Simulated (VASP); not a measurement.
# MgO in VASP: single point with PBE

Aim: the single point of MgO with PBE.

Everything below comes from runs of VASP 6.6.1. Logs are shortened: lines on timing, memory, paths and dates and some standing lists are left out, and cuts for length are marked.

### Step 1. The cell of the first run

The cell holds a slab with vacuum, 8 atoms: a = 3.008 Å, b = 3.008 Å, c = 27.979 Å, α = 90.00°, β = 90.00°, γ = 90.00°.

### Step 2. Single point, PBE

INCAR reads:

```
SYSTEM = MgO
PREC     = Accurate       ! precision mode
ENCUT    = 520            ! plane-wave cutoff, eV
EDIFF    = 1E-6           ! SCF threshold, eV
ISMEAR   = 0              ! smearing method
SIGMA    = 0.05           ! smearing width, eV
LREAL    = .False.        ! projectors in reciprocal space
LASPH    = .True.         ! aspherical terms in the spheres
NELM     = 120            ! most SCF steps
ALGO     = Normal         ! electronic algorithm
ISIF     = 2              ! what is computed and relaxed
LWAVE    = .False.        ! write WAVECAR
LCHARG   = .False.        ! write CHGCAR
LDIPOL   = .True.       
IDIPOL   = 3            
DIPOL    = 0.5 0.5 0.288
GGA      = PE             ! functional
NBANDS   = 26             ! bands
GGA_COMPAT= .False.      
NELMDL   = -8
```

KPOINTS reads:

```
regular mesh
0
Gamma
  12 12 1
  0 0 0
```

POSCAR reads:

```
MgO
1.0
    3.0083412158      0.0000000000      0.0000000000
    0.0000000000      3.0083412158      0.0000000000
    0.0000000000      0.0000000000     27.9786573035
Mg O
4 4
Direct
    0.0000000000      0.0000000000      0.1751992497
    0.5000000000      0.5000000000      0.2501775968
    1.0000000000      1.0000000000      0.3266089144
    0.5000000000      0.5000000000      0.4016049924
    0.5000000000      0.5000000000      0.1734325622
    0.0000000000      1.0000000000      0.2505240771
    0.5000000000      0.5000000000      0.3262665337
    0.0000000000      1.0000000000      0.4033643356
```

Potentials or basis: VASP PAW PBE potentials, release 64 (Mg, O).

Run with:

```
> cat potpaw_PBE.64/Mg/POTCAR potpaw_PBE.64/O/POTCAR > POTCAR
> mpirun -np 1 vasp_std > vasp.out
```

OUTCAR:

```text
SYSTEM = MgO
   PREC = Accurate
   ENCUT = 520
   EDIFF = 1E-6
   ISMEAR = 0
   LREAL = .False.
   LASPH = .True.
   NELM = 120
   ISIF = 2
   GGA = PE
   NELMDL = -8

 ion  position               nearest neighbor table
   1  0.000  0.000  0.175-   6 2.11   5 2.13   5 2.13   5 2.13   5 2.13   2 2.99   2 2.99   2 2.99
                             2 2.99
   2  0.500  0.500  0.250-   6 2.13   6 2.13   6 2.13   6 2.13   7 2.13   5 2.15   1 2.99   1 2.99
                             1 2.99   1 2.99   3 3.02   3 3.02   3 3.02   3 3.02
   3  0.000  0.000  0.327-   7 2.13   7 2.13   7 2.13   7 2.13   6 2.13   8 2.15   4 2.99   4 2.99
                             4 2.99   4 2.99   2 3.02   2 3.02   2 3.02   2 3.02
   4  0.500  0.500  0.402-   7 2.11   8 2.13   8 2.13   8 2.13   8 2.13   3 2.99   3 2.99   3 2.99
                             3 2.99
   5  0.500  0.500  0.173-   1 2.13   1 2.13   1 2.13   1 2.13   2 2.15
   6  0.000  0.000  0.251-   1 2.11   2 2.13   2 2.13   2 2.13   2 2.13   3 2.13
   7  0.500  0.500  0.326-   4 2.11   3 2.13   3 2.13   3 2.13   3 2.13   2 2.13
   8  0.000  0.000  0.403-   4 2.13   4 2.13   4 2.13   4 2.13   3 2.15

  LATTYP: Found a simple tetragonal cell.
 ALAT       =     3.0083412158
 C/A-ratio  =     9.3003603303

  Lattice vectors:

 A1 = (   3.0083412158,   0.0000000000,   0.0000000000)
 A2 = (   0.0000000000,   3.0083412158,   0.0000000000)
 A3 = (   0.0000000000,   0.0000000000,  27.9786573035)

Analysis of symmetry for initial positions (statically):
=====================================================================
 Subroutine PRICEL returns:
 Original cell was already a primitive cell.

 Routine SETGRP: Setting up the symmetry group for a
 simple tetragonal supercell.

 Subroutine GETGRP returns: Found  8 space group operations
 (whereof  8 operations were pure point group operations)
 out of a pool of 16 trial point group operations.

The static configuration has the point symmetry C_4v.

Analysis of symmetry for dynamics (positions and initial velocities):
=====================================================================
 Subroutine PRICEL returns:
 Original cell was already a primitive cell.

 Routine SETGRP: Setting up the symmetry group for a
 simple tetragonal supercell.

 Subroutine GETGRP returns: Found  8 space group operations
 (whereof  8 operations were pure point group operations)
 out of a pool of 16 trial point group operations.

The dynamic configuration has the point symmetry C_4v.

 Subroutine INISYM returns: Found  8 space group operations
 (whereof  8 operations are pure point group operations),
 and found     1 'primitive' translations

----------------------------------------------------------------------------------------

                                     Primitive cell

  volume of cell :     253.2101

  direct lattice vectors                    reciprocal lattice vectors
     3.008341216  0.000000000  0.000000000     0.332409101  0.000000000  0.000000000
     0.000000000  3.008341216  0.000000000     0.000000000  0.332409101  0.000000000
     0.000000000  0.000000000 27.978657304     0.000000000  0.000000000  0.035741529

  length of vectors
     3.008341216  3.008341216 27.978657304     0.332409101  0.332409101  0.035741529

  position of ions in fractional coordinates (direct lattice)
     0.000000000  0.000000000  0.175199250
     0.500000000  0.500000000  0.250177597
     0.000000000  0.000000000  0.326608914
     0.500000000  0.500000000  0.401604992
     0.500000000  0.500000000  0.173432562
     0.000000000  0.000000000  0.250524077
     0.500000000  0.500000000  0.326266534
     0.000000000  0.000000000  0.403364336

  ion indices of the primitive-cell ions
   primitive index   ion index
                 1           1
                 2           2
                 3           3
                 4           4
                 5           5
                 6           6
                 7           7
                 8           8

----------------------------------------------------------------------------------------

 KPOINTS: regular mesh

Automatic generation of k-mesh.
 Grid dimensions read from file:
 generate k-points for:   12   12    1

 Generating k-lattice:

  Cartesian coordinates                     Fractional coordinates (reciprocal lattice)
     0.027700758  0.000000000  0.000000000     0.083333333  0.000000000  0.000000000
     0.000000000  0.027700758  0.000000000     0.000000000  0.083333333  0.000000000
     0.000000000  0.000000000  0.035741529     0.000000000  0.000000000  1.000000000

  Length of vectors
     0.027700758  0.027700758  0.035741529

  Shift w.r.t. Gamma in fractional coordinates (k-lattice)
     0.000000000  0.000000000  0.000000000

 Subroutine IBZKPT returns following result:
 ===========================================

 Found     28 irreducible k-points:

 Following reciprocal coordinates:
            Coordinates               Weight
  0.000000  0.000000  0.000000      1.000000
  0.083333  0.000000  0.000000      4.000000
  0.166667  0.000000  0.000000      4.000000
  0.250000  0.000000  0.000000      4.000000
  0.333333  0.000000  0.000000      4.000000
  0.416667  0.000000  0.000000      4.000000
[... 16 lines left out ...]
  0.333333  0.333333  0.000000      4.000000
  0.416667  0.333333  0.000000      8.000000
 [... further k-points ...]
   k-points           NKPTS =     28   k-points in BZ     NKDIM =     28   number of bands    NBANDS=     26
   number of dos      NEDOS =    301   number of ions     NIONS =      8
   total plane-waves  NPLWV = 120960
   dimension x,y,z NGX =    24 NGY =   24 NGZ =  210
   dimension x,y,z NGXF=    48 NGYF=   48 NGZF=  420
   ions per type =               4   4
   NGX,Y,Z   is equivalent  to a cutoff of  13.26, 13.26, 12.48 a.u.
   NGXF,Y,Z  is equivalent  to a cutoff of  26.53, 26.53, 24.96 a.u.
 SYSTEM =  MgO
   PREC   = accura    normal or accurate (medium, high low for compatibility)
   ISTART =      0    job   : 0-new  1-cont  2-samecut
   ICHARG =      2    charge: 1-file 2-atom 10-const
   ISPIN  =      1    spin polarized calculation?
   LNONCOLLINEAR =      F non collinear calculations
   LSORBIT =      F    spin-orbit coupling
   LASPH  =      T    aspherical Exc in radial PAW
   ENCUT  =  520.0 eV  38.22 Ry    6.18 a.u.   5.59  5.59 52.02*2*pi/ulx,y,z
   NELM   =    120;   NELMIN=  2; NELMDL= -8     # of ELM steps
   EDIFF  = 0.1E-05   stopping-criterion for ELM
   LREAL  =      F    real-space projection
   EDIFFG = 0.1E-04   stopping-criterion for IOM
   NSW    =      0    number of steps for IOM
   IBRION =     -1    ionic relax: 0-MD 1-quasi-New 2-CG
   NFREE  =      0    steps in history (QN), initial steepest desc. (CG)
   ISIF   =      2    stress and relaxation
   ISYM   =      2    0-nonsym 1-usesym 2-fastsym
   POTIM  = 0.5000    time-step for ionic-motion
   TEBEG  =    0.0;   TEEND  =   0.0 temperature during run
   PSTRESS=    0.0 pullay stress
   NELECT =      32.0000    total number of electrons
   NUPDOWN=      -1.0000    fix difference up-down
   EMIN   =  10.00;   EMAX   =-10.00  energy-range for DOS
   EFERMI =   0.00;   METHOD = LEGACY
   ISMEAR =     0;   SIGMA  =   0.05  broadening in eV -4-tet -1-fermi 0-gaus
   EFERMI_NEDOS =   21; number of points for ismear=-14 and -15
   IALGO  =     38    algorithm
   IMIX   =      4    mixing-type and parameters
     AMIX     =   0.40;   BMIX     =  1.00
     AMIX_MAG =   1.60;   BMIX_MAG =  1.00
  volume/ion in A,a.u.               =      31.65       213.59
  Fermi-wavevector in a.u.,A,eV,Ry     =   0.821545  1.552494  9.183055  0.674936
  Thomas-Fermi vector in A             =   1.932722
   LORBIT       =      0    0 simple, 1 ext, 2 COOP (PROOUT), +10 PAW based schemes
   GGA     = PE    functional components
   LHFCALC =     F    Hartree Fock is set to
   AEXX    =    0.0000 exact exchange contribution
   IVDW    =     0    specifies the selected vdW correction
   LEPSILON=     F    determine dielectric tensor
   LRPA    =     F    only Hartree local field effects (RPA)
 non-spin polarized calculation
 Gauss-broadening in eV      SIGMA  =   0.05
  energy-cutoff  :      520.00
  volume of cell :      253.21
 maximum number of plane-waves:      6859
 NGX is ok and might be reduce to    24
   NGX = 11   NGY = 11   NGZ =105

 dipolmoment           0.000000      0.000000      0.000033 electrons x Angstroem

 number of electron      31.9999997 magnetization

 dipolmoment           0.000000      0.000000     -0.000048 electrons x Angstroem

 Free energy of the ion-electron system (eV)
  ---------------------------------------------------
  ext. energy  EPLUGINS =         0.00000000
  ---------------------------------------------------
  free energy    TOTEN  =       -46.62478015 eV

  energy without entropy =      -46.62478015  energy(sigma->0) =      -46.62478015

 E-fermi :  -2.5127     XC(G=0):  -3.8891

 val. band max:       -2.7327859422   @ k =   0.0000   0.0000   0.0000
 cond. band min:       0.7705273109   @ k =   0.0000   0.0000   0.0000
 fundamental gap:      3.5033132531
 Fermi energy:        -2.5126914326

 k-point     1 :       0.0000    0.0000    0.0000
  band No.  band energies     occupation
      1     -19.6374      2.00000
      2     -19.0846      2.00000
      3     -18.5072      2.00000
      4     -18.3282      2.00000
      5      -6.3231      2.00000
      6      -5.3105      2.00000
[... 18 lines left out ...]
     25       5.2181      0.00000
     26       6.3127      0.00000

 k-point     2 :       0.0833    0.0000    0.0000
  band No.  band energies     occupation
      1     -19.5939      2.00000
      2     -19.0506      2.00000
      3     -18.4822      2.00000
      4     -18.3142      2.00000
      5      -6.2848      2.00000
      6      -5.3526      2.00000
[... 630 lines left out ...]
 k-point    24 :       0.4167    0.3333    0.0000
  band No.  band energies     occupation
      1     -18.5475      2.00000
      2     -18.4338      2.00000
      3     -17.9596      2.00000
      4     -17.9549      2.00000
      5      -6.2362      2.00000
      6      -6.1922      2.00000
[... 18 lines left out ...]
     25       7.5176      0.00000
     26       7.7834      0.00000

 [... further k-points ...]

------------------------ aborting loop because EDIFF is reached ----------------------------------------

 vacuum level on the upper side and lower side of the slab       (xc-potential included)        -0.213        -0.212

  FORCE on cell =-STRESS in cart. coord.  units (eV):
  Direction    XX          YY          ZZ          XY          YZ          ZX
  --------------------------------------------------------------------------------------
  -------------------------------------------------------------------------------------
  Total       -4.1162514     -4.1162514     -0.3006010      0.0000000      0.0000000      0.0000000
  in kB      -26.0454231    -26.0454231     -1.9020415      0.0000000      0.0000000      0.0000000
  external PRESSURE =     -17.9976292 kB  Pullay stress =       0.0000000 kB

 VOLUME and BASIS-vectors are now :
 -----------------------------------------------------------------------------
  energy-cutoff  :      520.00
  volume of cell :      253.21
      direct lattice vectors                 reciprocal lattice vectors
     3.008341216  0.000000000  0.000000000     0.332409101  0.000000000  0.000000000
     0.000000000  3.008341216  0.000000000     0.000000000  0.332409101  0.000000000
     0.000000000  0.000000000 27.978657304     0.000000000  0.000000000  0.035741529

 POSITION                                       TOTAL-FORCE (eV/Angst)
 -----------------------------------------------------------------------------------
      0.00000      0.00000      4.90184         0.000000     -0.000000      0.029712
      1.50417      1.50417      6.99963         0.000000     -0.000000      0.007801
      0.00000      0.00000      9.13808         0.000000     -0.000000     -0.005712
      1.50417      1.50417     11.23637         0.000000      0.000000     -0.032930
      1.50417      1.50417      4.85241         0.000000     -0.000000     -0.001945
      0.00000      0.00000      7.00933         0.000000     -0.000000      0.002331
      1.50417      1.50417      9.12850         0.000000      0.000000     -0.001210
      0.00000      0.00000     11.28559        -0.000000     -0.000000      0.001953
 -----------------------------------------------------------------------------------
    total drift:                                0.000000     -0.000000      0.000871

  FREE ENERGIE OF THE ION-ELECTRON SYSTEM (eV)
  ---------------------------------------------------
  free  energy   TOTEN  =       -46.6247801479 eV

  energy  without entropy=      -46.6247801479  energy(sigma->0) =      -46.62478015

 vacuum level on the upper side and lower side of the slab         2.301         2.301
```

Run time: 5.6 min. Hardware: 1 thread of Intel Xeon 8481C, shared host; peak memory 0.42 GiB.

What came out:

```
Free energy            : -46.6248 eV
Largest force          : 0.033 eV/Å
Band gap on the k mesh : 3.50 eV
```

Forces on the atoms (eV/Å):
```
Mg   0.000  0.000  0.030
Mg   0.000  0.000  0.008
Mg   0.000  0.000 -0.006
Mg   0.000  0.000 -0.033
O    0.000  0.000 -0.002
O    0.000  0.000  0.002
O    0.000  0.000 -0.001
O    0.000  0.000  0.002
```
